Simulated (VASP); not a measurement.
# WSe2 in VASP: single point with r2SCAN

Aim: the single point of WSe2 with r2SCAN.

Everything below comes from runs of VASP 6.6.1. Logs are shortened: lines on timing, memory, paths and dates and some standing lists are left out, and cuts for length are marked.

### 1 The cell of the first run

The cell holds a sheet with vacuum, 3 atoms: a = 3.314 Å, b = 3.314 Å, c = 30.520 Å, α = 90.00°, β = 90.00°, γ = 120.00°.

### 2 Single point, r2SCAN

File POSCAR:

```
WSe2
1.0
    3.3135232676      0.0000000000      0.0000000000
   -1.6567616338      2.8695953258      0.0000000000
    0.0000000000      0.0000000000     30.5199999966
Se W
2 1
Direct
    0.6666666667      0.3333333333      0.2299758390
    0.6666666667      0.3333333333      0.3388315005
    0.3333333333      0.6666666667      0.2844036698
```

File INCAR.step1:

```
PREC     = Accurate       # precision mode
ENCUT    = 440            # plane-wave cutoff, eV
ISMEAR   = 0              # smearing method
SIGMA    = 0.03           # smearing width, eV
LREAL    = False          # projectors in reciprocal space
LASPH    = True           # aspherical terms in the spheres
NELM     = 120            # most SCF steps
LDIPOL   = True         
IDIPOL   = 3            
DIPOL    = 0.5 0.5 0.284
NBANDS   = 20             # bands
GGA      = PE             # functional
ALGO     = Normal         # electronic algorithm
EDIFF    = 1E-5           # SCF threshold, eV
LWAVE    = True           # write WAVECAR
LCHARG   = False          # write CHGCAR
GGA_COMPAT= False        
NELMDL   = -8
```

File INCAR.step2:

```
PREC     = Accurate       # precision mode
ENCUT    = 440            # plane-wave cutoff, eV
EDIFF    = 1E-6           # SCF threshold, eV
ISMEAR   = 0              # smearing method
SIGMA    = 0.03           # smearing width, eV
LREAL    = False          # projectors in reciprocal space
LASPH    = True           # aspherical terms in the spheres
NELM     = 120            # most SCF steps
ALGO     = Normal         # electronic algorithm
ISIF     = 2              # what is computed and relaxed
LWAVE    = False          # write WAVECAR
LCHARG   = False          # write CHGCAR
LDIPOL   = True         
IDIPOL   = 3            
DIPOL    = 0.5 0.5 0.284
METAGGA  = R2SCAN         # meta-GGA
LMIXTAU  = True         
NBANDS   = 20             # bands
ISTART   = 1            
GGA_COMPAT= False
```

File KPOINTS:

```
Automatic mesh
0
Gamma
  12 12 1
```

Potentials or basis: VASP PAW PBE potentials, release 64 (Se, W_sv).

Command:

```
cat potpaw_PBE.64/Se/POTCAR potpaw_PBE.64/W_sv/POTCAR > POTCAR
cp INCAR.step1 INCAR
mpirun -np 1 vasp_std > vasp.out
cp INCAR.step2 INCAR
mpirun -np 1 vasp_std > vasp.out
```

OUTCAR:

```text
PREC = Accurate
   ENCUT = 440
   EDIFF = 1E-6
   ISMEAR = 0
   LREAL = False
   LASPH = True
   NELM = 120
   ISIF = 2
   METAGGA = R2SCAN
   ISTART = 1

 ion  position               nearest neighbor table
   1  0.667  0.333  0.230-   3 2.53   3 2.53   3 2.53
   2  0.667  0.333  0.339-   3 2.53   3 2.53   3 2.53
   3  0.333  0.667  0.284-   2 2.53   2 2.53   2 2.53   1 2.53   1 2.53   1 2.53

  LATTYP: Found a hexagonal cell.
 ALAT       =     3.3135232676
 C/A-ratio  =     9.2107396061

  Lattice vectors:

 A1 = (   3.3135232676,   0.0000000000,   0.0000000000)
 A2 = (  -1.6567616338,   2.8695953258,   0.0000000000)
 A3 = (   0.0000000000,   0.0000000000,  30.5199999966)

Analysis of symmetry for initial positions (statically):
=====================================================================
 Subroutine PRICEL returns:
 Original cell was already a primitive cell.

 Routine SETGRP: Setting up the symmetry group for a
 hexagonal supercell.

 Subroutine GETGRP returns: Found 12 space group operations
 (whereof  6 operations were pure point group operations)
 out of a pool of 24 trial point group operations.

The static configuration has the point symmetry C_3v.
 The point group associated with its full space group is D_3h.

Analysis of symmetry for dynamics (positions and initial velocities):
=====================================================================
 Subroutine PRICEL returns:
 Original cell was already a primitive cell.

 Routine SETGRP: Setting up the symmetry group for a
 hexagonal supercell.

 Subroutine GETGRP returns: Found 12 space group operations
 (whereof  6 operations were pure point group operations)
 out of a pool of 24 trial point group operations.

The dynamic configuration has the point symmetry C_3v.
 The point group associated with its full space group is D_3h.

 Subroutine INISYM returns: Found 12 space group operations
 (whereof  6 operations are pure point group operations),
 and found     1 'primitive' translations

----------------------------------------------------------------------------------------

                                     Primitive cell

  volume of cell :     290.1985

  direct lattice vectors                    reciprocal lattice vectors
     3.313523268  0.000000000  0.000000000     0.301793565  0.174240596  0.000000000
    -1.656761634  2.869595326  0.000000000     0.000000000  0.348481192  0.000000000
     0.000000000  0.000000000 30.519999997     0.000000000  0.000000000  0.032765400

  length of vectors
     3.313523268  3.313523268 30.519999997     0.348481192  0.348481192  0.032765400

  position of ions in fractional coordinates (direct lattice)
     0.666666667  0.333333333  0.229975839
     0.666666667  0.333333333  0.338831500
     0.333333333  0.666666667  0.284403670

  ion indices of the primitive-cell ions
   primitive index   ion index
                 1           1
                 2           2
                 3           3

----------------------------------------------------------------------------------------

 KPOINTS: Automatic mesh

Automatic generation of k-mesh.
 Grid dimensions read from file:
 generate k-points for:   12   12    1

 Generating k-lattice:

  Cartesian coordinates                     Fractional coordinates (reciprocal lattice)
     0.025149464  0.014520050  0.000000000     0.083333333  0.000000000  0.000000000
     0.000000000  0.029040099  0.000000000     0.000000000  0.083333333  0.000000000
     0.000000000  0.000000000  0.032765400     0.000000000  0.000000000  1.000000000

  Length of vectors
     0.029040099  0.029040099  0.032765400

  Shift w.r.t. Gamma in fractional coordinates (k-lattice)
     0.000000000  0.000000000  0.000000000

 Subroutine IBZKPT returns following result:
 ===========================================

 Found     19 irreducible k-points:

 Following reciprocal coordinates:
            Coordinates               Weight
  0.000000  0.000000  0.000000      1.000000
  0.083333  0.000000  0.000000      6.000000
  0.166667  0.000000  0.000000      6.000000
  0.250000  0.000000  0.000000      6.000000
  0.333333  0.000000  0.000000      6.000000
  0.416667  0.000000  0.000000      6.000000
[... 11 lines left out ...]
  0.333333  0.250000  0.000000     12.000000
  0.333333  0.333333  0.000000      2.000000
   k-points           NKPTS =     19   k-points in BZ     NKDIM =     19   number of bands    NBANDS=     20
   number of dos      NEDOS =    301   number of ions     NIONS =      3
   total plane-waves  NPLWV = 120960
   dimension x,y,z NGX =    24 NGY =   24 NGZ =  210
   dimension x,y,z NGXF=    48 NGYF=   48 NGZF=  420
   ions per type =               2   1
   NGX,Y,Z   is equivalent  to a cutoff of  12.04, 12.04, 11.44 a.u.
   NGXF,Y,Z  is equivalent  to a cutoff of  24.08, 24.08, 22.88 a.u.
 SYSTEM =  unknown system
   PREC   = accura    normal or accurate (medium, high low for compatibility)
   ISTART =      1    job   : 0-new  1-cont  2-samecut
   ICHARG =      0    charge: 1-file 2-atom 10-const
   ISPIN  =      1    spin polarized calculation?
   LNONCOLLINEAR =      F non collinear calculations
   LSORBIT =      F    spin-orbit coupling
   LASPH  =      T    aspherical Exc in radial PAW
   ENCUT  =  440.0 eV  32.34 Ry    5.69 a.u.   5.67  5.67 52.20*2*pi/ulx,y,z
   NELM   =    120;   NELMIN=  2; NELMDL=  0     # of ELM steps
   EDIFF  = 0.1E-05   stopping-criterion for ELM
   LREAL  =      F    real-space projection
   EDIFFG = 0.1E-04   stopping-criterion for IOM
   NSW    =      0    number of steps for IOM
   IBRION =     -1    ionic relax: 0-MD 1-quasi-New 2-CG
   NFREE  =      0    steps in history (QN), initial steepest desc. (CG)
   ISIF   =      2    stress and relaxation
   ISYM   =      2    0-nonsym 1-usesym 2-fastsym
   POTIM  = 0.5000    time-step for ionic-motion
   TEBEG  =    0.0;   TEEND  =   0.0 temperature during run
   PSTRESS=    0.0 pullay stress
   NELECT =      26.0000    total number of electrons
   NUPDOWN=      -1.0000    fix difference up-down
   EMIN   =  10.00;   EMAX   =-10.00  energy-range for DOS
   EFERMI =   0.00;   METHOD = LEGACY
   ISMEAR =     0;   SIGMA  =   0.03  broadening in eV -4-tet -1-fermi 0-gaus
   EFERMI_NEDOS =   21; number of points for ismear=-14 and -15
   IALGO  =     38    algorithm
   IMIX   =      4    mixing-type and parameters
     AMIX     =   0.40;   BMIX     =  1.00
     AMIX_MAG =   1.60;   BMIX_MAG =  1.00
  volume/ion in A,a.u.               =      96.73       652.79
  Fermi-wavevector in a.u.,A,eV,Ry     =   0.732545  1.384309  7.301185  0.536622
  Thomas-Fermi vector in A             =   1.825034
   LORBIT       =      0    0 simple, 1 ext, 2 COOP (PROOUT), +10 PAW based schemes
   METAGGA = R2SCAN    functional components
   LHFCALC =     F    Hartree Fock is set to
   AEXX    =    0.0000 exact exchange contribution
   IVDW    =     0    specifies the selected vdW correction
   LEPSILON=     F    determine dielectric tensor
   LRPA    =     F    only Hartree local field effects (RPA)
 non-spin polarized calculation
 Gauss-broadening in eV      SIGMA  =   0.03
  energy-cutoff  :      440.00
  volume of cell :      290.20
 maximum number of plane-waves:      6123
 NGX is ok and might be reduce to    24

 dipolmoment           0.000000      0.000000     -0.000000 electrons x Angstroem

 number of electron      25.9999993 magnetization

 dipolmoment           0.000000      0.000000      0.000007 electrons x Angstroem

 Free energy of the ion-electron system (eV)
  ---------------------------------------------------
  ext. energy  EPLUGINS =         0.00000000
  ---------------------------------------------------
  free energy    TOTEN  =       -81.75010277 eV

  energy without entropy =      -81.75010277  energy(sigma->0) =      -81.75010277

 E-fermi :  -2.7679     XC(G=0):  -2.6569

 val. band max:       -3.0057481234   @ k =   0.3333   0.3333   0.0000
 cond. band min:      -1.3605095612   @ k =   0.3333   0.3333   0.0000
 fundamental gap:      1.6452385622
 Fermi energy:        -2.7678882834

 k-point     1 :       0.0000    0.0000    0.0000
  band No.  band energies     occupation
      1     -79.0092      2.00000
      2     -42.5874      2.00000
      3     -42.4844      2.00000
      4     -42.4844      2.00000
      5     -18.4056      2.00000
      6     -17.0392      2.00000
[... 12 lines left out ...]
     19       2.2939      0.00000
     20       2.3784      0.00000

 k-point     2 :       0.0833    0.0000    0.0000
  band No.  band energies     occupation
      1     -79.0085      2.00000
      2     -42.5843      2.00000
      3     -42.5002      2.00000
      4     -42.4881      2.00000
      5     -18.2988      2.00000
      6     -16.9876      2.00000
[... 12 lines left out ...]
     19       2.4255      0.00000
     20       2.5475      0.00000

 k-point     3 :       0.1667    0.0000    0.0000
  band No.  band energies     occupation
      1     -79.0065      2.00000
      2     -42.5759      2.00000
      3     -42.5431      2.00000
      4     -42.4981      2.00000
      5     -17.9930      2.00000
      6     -16.8401      2.00000
[... 12 lines left out ...]
     19       2.8103      0.00000
     20       2.9644      0.00000

 k-point     4 :       0.2500    0.0000    0.0000
  band No.  band energies     occupation
      1     -79.0038      2.00000
      2     -42.6011      2.00000
      3     -42.5645      2.00000
      4     -42.5119      2.00000
      5     -17.5343      2.00000
      6     -16.6215      2.00000
[... 314 lines left out ...]
 k-point    18 :       0.3333    0.2500    0.0000
  band No.  band energies     occupation
      1     -78.9975      2.00000
      2     -42.6758      2.00000
      3     -42.6059      2.00000
      4     -42.5373      2.00000
      5     -16.1727      2.00000
      6     -15.9782      2.00000
[... 12 lines left out ...]
     19       4.4877      0.00000
     20       6.0669      0.00000

 k-point    19 :       0.3333    0.3333    0.0000
  band No.  band energies     occupation
      1     -78.9972      2.00000
      2     -42.6579      2.00000
      3     -42.6333      2.00000
      4     -42.5357      2.00000
      5     -16.0841      2.00000
      6     -15.9327      2.00000
[... 12 lines left out ...]
     19       3.7627      0.00000
     20       6.3435      0.00000

------------------------ aborting loop because EDIFF is reached ----------------------------------------

 vacuum level on the upper side and lower side of the slab       (xc-potential included)         0.002         0.002

  FORCE on cell =-STRESS in cart. coord.  units (eV):
  Direction    XX          YY          ZZ          XY          YZ          ZX
  --------------------------------------------------------------------------------------
  -------------------------------------------------------------------------------------
  Total        0.1343785      0.1343785      0.1353517      0.0000000      0.0000000      0.0000000
  in kB        0.7418994      0.7418994      0.7472728      0.0000000      0.0000000      0.0000000
  external PRESSURE =       0.7436905 kB  Pullay stress =       0.0000000 kB

 VOLUME and BASIS-vectors are now :
 -----------------------------------------------------------------------------
  energy-cutoff  :      440.00
  volume of cell :      290.20
      direct lattice vectors                 reciprocal lattice vectors
     3.313523268  0.000000000  0.000000000     0.301793565  0.174240596  0.000000000
    -1.656761634  2.869595326  0.000000000     0.000000000  0.348481192  0.000000000
     0.000000000  0.000000000 30.519999997     0.000000000  0.000000000  0.032765400

 POSITION                                       TOTAL-FORCE (eV/Angst)
 -----------------------------------------------------------------------------------
      1.65676      0.95653      7.01886        -0.000000      0.000000     -0.045950
      1.65676      0.95653     10.34114        -0.000000      0.000000      0.045950
     -0.00000      1.91306      8.68000         0.000000     -0.000000      0.000000
 -----------------------------------------------------------------------------------
    total drift:                                0.000001     -0.000000      0.000080

  FREE ENERGIE OF THE ION-ELECTRON SYSTEM (eV)
  ---------------------------------------------------
  free  energy   TOTEN  =       -81.7501027712 eV

  energy  without entropy=      -81.7501027712  energy(sigma->0) =      -81.75010277

 vacuum level on the upper side and lower side of the slab         2.326         2.326
```

It took 5.9 min on 1 thread of Intel Xeon 8481C, shared host; peak memory 0.43 GiB.

What came out:

```yaml
Free_energy: -81.7501 eV
Largest_force: 0.046 eV/Å
Band_gap_on_the_k_mesh: 1.65 eV
```

Forces in eV/Å, atoms in the order of the input:
```
Se   0.000  0.000 -0.046
Se   0.000  0.000  0.046
W    0.000  0.000  0.000
```

Levels at points of the mesh, in eV from the valence-band top:
```tsv
k point	band 11	band 12	band 13	band 14	band 15	band 16
(0.00, 0.00, 0.00)	-1.38	-1.38	-0.26	3.09	3.09	3.27
(0.50, 0.00, 0.00)	-2.23	-1.10	-1.03	2.50	2.91	4.07
```

Caveat: the PAW data sets were made with another functional, which shifts forces and pressure a little; spin-orbit coupling is left out, which moves the levels of the heavy elements.
